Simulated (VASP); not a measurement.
# Si (P-3m1) in VASP: single point with r2SCAN

Aim: the single point of Si with r2SCAN.

Program: VASP 6.6.1. These are calculated values, not measurements. Logs are shortened: lines on timing, memory, paths and dates and some standing lists are left out, and cuts for length are marked.

## (1) The cell of the first run

Symmetry: P-3m1, No. 164, trigonal system. The conventional cell has a = 2.639 Å, b = 2.639 Å, c = 13.509 Å, α = 90.00°, β = 90.00°, γ = 120.00°. Si (site symmetry 3m) has 12 Si at 2.62 to 2.74 Å within 3.5 Å. Si (site symmetry 3m) has 12 Si at 2.64 to 2.74 Å within 3.5 Å. Si (site symmetry 3m) has 12 Si at 2.64 to 2.74 Å within 3.5 Å.

## (2) Single point, r2SCAN (the distance across one plane changed)

The input, POSCAR:

```
Si
1.0
   -2.6391948715      0.0000000000      0.0000000000
   -1.3195974358     -2.2856098043      0.0000000000
    0.0000000000      0.0000000000     13.5094726067
Si
6
Direct
    0.3333333333      0.3333333333      0.9268615619
    0.3333333333      0.3333333333      0.2527926818
    0.3333333333      0.3333333333      0.5898271218
    0.6666666667      0.6666666667      0.0842754617
    0.6666666667      0.6666666667      0.4213099018
    0.6666666667      0.6666666667      0.7583443419
```

The input, INCAR.step1:

```
  PREC = Accurate
  ENCUT = 520
  ISMEAR = 0
  SIGMA = 0.15
  LREAL = False
  LASPH = True
  NELM = 80
  NBANDS = 21
  GGA = PE
  ALGO = Normal
  EDIFF = 1E-4
  LWAVE = True
  LCHARG = False
```

The input, INCAR.step2:

```
  PREC = Accurate
  ENCUT = 520
  EDIFF = 1E-6
  ISMEAR = 0
  SIGMA = 0.15
  LREAL = False
  LASPH = True
  NELM = 80
  ALGO = Normal
  ISIF = 2
  LWAVE = False
  LCHARG = True
  METAGGA = R2SCAN
  LMIXTAU = True
  LELF = True
  LVHAR = True
  NBANDS = 21
  ISTART = 1
```

The input, KPOINTS:

```
regular mesh
0
Gamma
  25 25 5
```

Potentials or basis: VASP PAW PBE potentials, release 64 (Si).

Run with:

```sh
$ cat potpaw_PBE.64/Si/POTCAR > POTCAR
$ cp INCAR.step1 INCAR
$ mpirun -np 1 vasp_std > vasp.out
$ cp INCAR.step2 INCAR
$ mpirun -np 1 vasp_std > vasp.out
```

OUTCAR:

```text
PREC = Accurate
   ENCUT = 520
   EDIFF = 1E-6
   ISMEAR = 0
   LREAL = False
   LASPH = True
   NELM = 80
   ISIF = 2
   METAGGA = R2SCAN
   ISTART = 1

 ion  position               nearest neighbor table
   1  0.333  0.333  0.927-   4 2.62   4 2.62   4 2.62   6 2.74   6 2.74   6 2.74
   2  0.333  0.333  0.253-   5 2.74   5 2.74   5 2.74   4 2.74   4 2.74   4 2.74
   3  0.333  0.333  0.590-   5 2.74   5 2.74   5 2.74   6 2.74   6 2.74   6 2.74
   4  0.667  0.667  0.084-   1 2.62   1 2.62   1 2.62   2 2.74   2 2.74   2 2.74
   5  0.667  0.667  0.421-   2 2.74   3 2.74   2 2.74   3 2.74   2 2.74   3 2.74
   6  0.667  0.667  0.758-   1 2.74   1 2.74   1 2.74   3 2.74   3 2.74   3 2.74

  LATTYP: Found a hexagonal cell.
 ALAT       =     2.6391948716
 C/A-ratio  =     5.1187855631

  Lattice vectors:

 A1 = (   1.3195974358,   2.2856098043,   0.0000000000)
 A2 = (  -2.6391948715,   0.0000000000,   0.0000000000)
 A3 = (   0.0000000000,   0.0000000000,  13.5094726067)

Analysis of symmetry for initial positions (statically):
=====================================================================
 Subroutine PRICEL returns:
 Original cell was already a primitive cell.

 Routine SETGRP: Setting up the symmetry group for a
 hexagonal supercell.

 Subroutine GETGRP returns: Found 12 space group operations
 (whereof  6 operations were pure point group operations)
 out of a pool of 24 trial point group operations.

The static configuration has the point symmetry C_3v.
 The point group associated with its full space group is D_3d.

Analysis of symmetry for dynamics (positions and initial velocities):
=====================================================================
 Subroutine PRICEL returns:
 Original cell was already a primitive cell.

 Routine SETGRP: Setting up the symmetry group for a
 hexagonal supercell.

 Subroutine GETGRP returns: Found 12 space group operations
 (whereof  6 operations were pure point group operations)
 out of a pool of 24 trial point group operations.

The dynamic configuration has the point symmetry C_3v.
 The point group associated with its full space group is D_3d.

 Subroutine INISYM returns: Found 12 space group operations
 (whereof  6 operations are pure point group operations),
 and found     1 'primitive' translations

----------------------------------------------------------------------------------------

                                     Primitive cell

  volume of cell :      81.4914

  direct lattice vectors                    reciprocal lattice vectors
    -2.639194871  0.000000000  0.000000000    -0.378903434  0.218760000  0.000000000
    -1.319597436 -2.285609804  0.000000000     0.000000000 -0.437519999  0.000000000
     0.000000000  0.000000000 13.509472607     0.000000000  0.000000000  0.074022135

  length of vectors
     2.639194871  2.639194872 13.509472607     0.437519999  0.437519999  0.074022135

  position of ions in fractional coordinates (direct lattice)
     0.333333333  0.333333333  0.926861562
     0.333333333  0.333333333  0.252792682
     0.333333333  0.333333333  0.589827122
     0.666666667  0.666666667  0.084275462
     0.666666667  0.666666667  0.421309902
     0.666666667  0.666666667  0.758344342

  ion indices of the primitive-cell ions
   primitive index   ion index
                 1           1
                 2           2
                 3           3
                 4           4
                 5           5
                 6           6

----------------------------------------------------------------------------------------

 KPOINTS: regular mesh

Automatic generation of k-mesh.
 Grid dimensions read from file:
 generate k-points for:   25   25    5

 Generating k-lattice:

  Cartesian coordinates                     Fractional coordinates (reciprocal lattice)
    -0.015156137  0.008750400  0.000000000     0.040000000  0.000000000  0.000000000
     0.000000000 -0.017500800  0.000000000     0.000000000  0.040000000  0.000000000
     0.000000000  0.000000000  0.014804427     0.000000000  0.000000000  0.200000000

  Length of vectors
     0.017500800  0.017500800  0.014804427

  Shift w.r.t. Gamma in fractional coordinates (k-lattice)
     0.000000000  0.000000000  0.000000000

 Subroutine IBZKPT returns following result:
 ===========================================

 Found    299 irreducible k-points:

 Following reciprocal coordinates:
            Coordinates               Weight
  0.000000  0.000000  0.000000      1.000000
  0.040000  0.000000  0.000000      6.000000
  0.080000  0.000000  0.000000      6.000000
  0.120000  0.000000  0.000000      6.000000
  0.160000  0.000000  0.000000      6.000000
  0.200000 -0.000000  0.000000      6.000000
[... 16 lines left out ...]
  0.440000  0.040000  0.000000     12.000000
  0.480000  0.040000  0.000000     12.000000
 [... further k-points ...]
   k-points           NKPTS =    299   k-points in BZ     NKDIM =    299   number of bands    NBANDS=     21
   number of dos      NEDOS =    301   number of ions     NIONS =      6
   total plane-waves  NPLWV =  40000
   dimension x,y,z NGX =    20 NGY =   20 NGZ =  100
   dimension x,y,z NGXF=    40 NGYF=   40 NGZF=  200
   ions per type =               6
   NGX,Y,Z   is equivalent  to a cutoff of  12.60, 12.60, 12.31 a.u.
   NGXF,Y,Z  is equivalent  to a cutoff of  25.20, 25.20, 24.61 a.u.
 SYSTEM =  unknown system
   PREC   = accura    normal or accurate (medium, high low for compatibility)
   ISTART =      1    job   : 0-new  1-cont  2-samecut
   ICHARG =      0    charge: 1-file 2-atom 10-const
   ISPIN  =      1    spin polarized calculation?
   LNONCOLLINEAR =      F non collinear calculations
   LSORBIT =      F    spin-orbit coupling
   LASPH  =      T    aspherical Exc in radial PAW
   ENCUT  =  520.0 eV  38.22 Ry    6.18 a.u.   4.91  4.91 25.12*2*pi/ulx,y,z
   NELM   =     80;   NELMIN=  2; NELMDL=  0     # of ELM steps
   EDIFF  = 0.1E-05   stopping-criterion for ELM
   LREAL  =      F    real-space projection
   EDIFFG = 0.1E-04   stopping-criterion for IOM
   NSW    =      0    number of steps for IOM
   IBRION =     -1    ionic relax: 0-MD 1-quasi-New 2-CG
   NFREE  =      0    steps in history (QN), initial steepest desc. (CG)
   ISIF   =      2    stress and relaxation
   ISYM   =      2    0-nonsym 1-usesym 2-fastsym
   POTIM  = 0.5000    time-step for ionic-motion
   TEBEG  =    0.0;   TEEND  =   0.0 temperature during run
   PSTRESS=    0.0 pullay stress
   NELECT =      24.0000    total number of electrons
   NUPDOWN=      -1.0000    fix difference up-down
   EMIN   =  10.00;   EMAX   =-10.00  energy-range for DOS
   EFERMI =   0.00;   METHOD = LEGACY
   ISMEAR =     0;   SIGMA  =   0.15  broadening in eV -4-tet -1-fermi 0-gaus
   EFERMI_NEDOS =   21; number of points for ismear=-14 and -15
   IALGO  =     38    algorithm
   IMIX   =      4    mixing-type and parameters
     AMIX     =   0.40;   BMIX     =  1.00
     AMIX_MAG =   1.60;   BMIX_MAG =  1.00
  volume/ion in A,a.u.               =      13.58        91.66
  Fermi-wavevector in a.u.,A,eV,Ry     =   1.089201  2.058291 16.141384  1.186358
  Thomas-Fermi vector in A             =   2.225399
   LORBIT       =      0    0 simple, 1 ext, 2 COOP (PROOUT), +10 PAW based schemes
   METAGGA = R2SCAN    functional components
   LHFCALC =     F    Hartree Fock is set to
   AEXX    =    0.0000 exact exchange contribution
   IVDW    =     0    specifies the selected vdW correction
   LEPSILON=     F    determine dielectric tensor
   LRPA    =     F    only Hartree local field effects (RPA)
 non-spin polarized calculation
 Gauss-broadening in eV      SIGMA  =   0.15
  energy-cutoff  :      520.00
  volume of cell :       81.49
 maximum number of plane-waves:      2237
   NGX =  9   NGY =  9   NGZ = 51

 number of electron      24.0000001 magnetization

 Free energy of the ion-electron system (eV)
  ---------------------------------------------------
  ext. energy  EPLUGINS =         0.00000000
  ---------------------------------------------------
  free energy    TOTEN  =       -48.40236882 eV

  energy without entropy =      -48.37773805  energy(sigma->0) =      -48.39005344

 E-fermi :  11.0878     XC(G=0): -12.2455

 val. band max:       11.0855232917   @ k =   0.2800   0.0800   0.2000
 cond. band min:      11.0881612551   @ k =   0.2800   0.3200   0.4000
 fundamental gap:      0.0026379634
 Fermi energy:        11.0878339058

 k-point     1 :       0.0000    0.0000    0.0000
  band No.  band energies     occupation
      1      -4.9765      2.00000
      2      -4.1780      2.00000
      3      -3.9833      2.00000
      4      -1.6629      2.00000
      5      -1.4807      2.00000
      6       2.1849      2.00000
[... 13 lines left out ...]
     20      22.6401      0.00000
     21      22.7180      0.00000

 k-point     2 :       0.0400    0.0000    0.0000
  band No.  band energies     occupation
      1      -4.9292      2.00000
      2      -4.1309      2.00000
      3      -3.9362      2.00000
      4      -1.6162      2.00000
      5      -1.4341      2.00000
      6       2.2313      2.00000
[... 13 lines left out ...]
     20      22.8437      0.00000
     21      22.8680      0.00000

 k-point     3 :       0.0800    0.0000    0.0000
  band No.  band energies     occupation
      1      -4.7874      2.00000
      2      -3.9895      2.00000
      3      -3.7948      2.00000
      4      -1.4764      2.00000
      5      -1.2942      2.00000
      6       2.3702      2.00000
[... 13 lines left out ...]
     20      21.5929      0.00000
     21      22.4559      0.00000
[... 457 lines left out ...]
 k-point    23 :       0.4400    0.0400    0.0000
  band No.  band energies     occupation
      1       0.2015      2.00000
      2       0.9817      2.00000
      3       1.1784      2.00000
      4       3.4174      2.00000
      5       3.5903      2.00000
      6       4.7577      2.00000
[... 13 lines left out ...]
     20      16.9480      0.00000
     21      17.0904      0.00000

 k-point    24 :       0.4800    0.0400    0.0000
  band No.  band energies     occupation
      1       1.2006      2.00000
      2       1.9760      2.00000
      3       2.1728      2.00000
      4       3.5225      2.00000
      5       4.1459      2.00000
      6       4.1890      2.00000
[... 13 lines left out ...]
     20      16.0258      0.00000
     21      16.1669      0.00000

 [... further k-points ...]

------------------------ aborting loop because EDIFF is reached ----------------------------------------

  FORCE on cell =-STRESS in cart. coord.  units (eV):
  Direction    XX          YY          ZZ          XY          YZ          ZX
  --------------------------------------------------------------------------------------
  -------------------------------------------------------------------------------------
  Total        0.5821701      0.5821701      0.5082479      0.0000000      0.0000000     -0.0000000
  in kB       11.4458626     11.4458626      9.9925016      0.0000000      0.0000000     -0.0000000
  external PRESSURE =      10.9614089 kB  Pullay stress =       0.0000000 kB

 VOLUME and BASIS-vectors are now :
 -----------------------------------------------------------------------------
  energy-cutoff  :      520.00
  volume of cell :       81.49
      direct lattice vectors                 reciprocal lattice vectors
    -2.639194871  0.000000000  0.000000000    -0.378903434  0.218760000  0.000000000
    -1.319597436 -2.285609804  0.000000000     0.000000000 -0.437519999  0.000000000
     0.000000000  0.000000000 13.509472607     0.000000000  0.000000000  0.074022135

 POSITION                                       TOTAL-FORCE (eV/Angst)
 -----------------------------------------------------------------------------------
     -1.31960     -0.76187     12.52141        -0.000000      0.000000     -0.373309
     -1.31960     -0.76187      3.41510        -0.000000     -0.000000      0.014083
     -1.31960     -0.76187      7.96825        -0.000000      0.000000     -0.006552
     -2.63919     -1.52374      1.13852         0.000000      0.000000      0.373309
     -2.63919     -1.52374      5.69167         0.000000     -0.000000      0.006552
     -2.63919     -1.52374     10.24483         0.000000      0.000000     -0.014083
 -----------------------------------------------------------------------------------
    total drift:                               -0.000000     -0.000000      0.000077

  FREE ENERGIE OF THE ION-ELECTRON SYSTEM (eV)
  ---------------------------------------------------
  free  energy   TOTEN  =       -48.4023688220 eV

  energy  without entropy=      -48.3777380509  energy(sigma->0) =      -48.39005344
```

Run time: 18 min. Hardware: 1 thread of Intel Xeon Platinum 8559C (Emerald Rapids), shared host; peak memory 0.45 GiB.

Results:

```
Free energy            : -48.4024 eV
Pressure               : 1.1 GPa
Largest force          : 0.373 eV/Å
Band gap on the k mesh : zero (bands 12 and 13 overlap by 13.57 eV)
```

Forces in eV/Å, atoms in the order of the input:
```
Si   0.000  0.000 -0.373
Si   0.000  0.000  0.014
Si   0.000  0.000 -0.007
Si   0.000  0.000  0.373
Si   0.000  0.000  0.007
Si   0.000  0.000 -0.014
```

Levels at points of the mesh, in eV from the Fermi level:
| k point | band 8 | band 9 | band 10 | band 11 | band 12 | band 13 | band 14 | band 15 | band 16 | band 17 |
| --- | --- | --- | --- | --- | --- | --- | --- | --- | --- | --- |
| (0.00, 0.00, 0.00) | -2.93 | -2.79 | 4.02 | 4.18 | 10.01 | 10.01 | 10.67 | 10.67 | 10.87 | 10.87 |

Caveat: the cell differs from its parent crystal (the distance across one plane changed); the PAW data sets were made with another functional, which shifts forces and pressure a little.
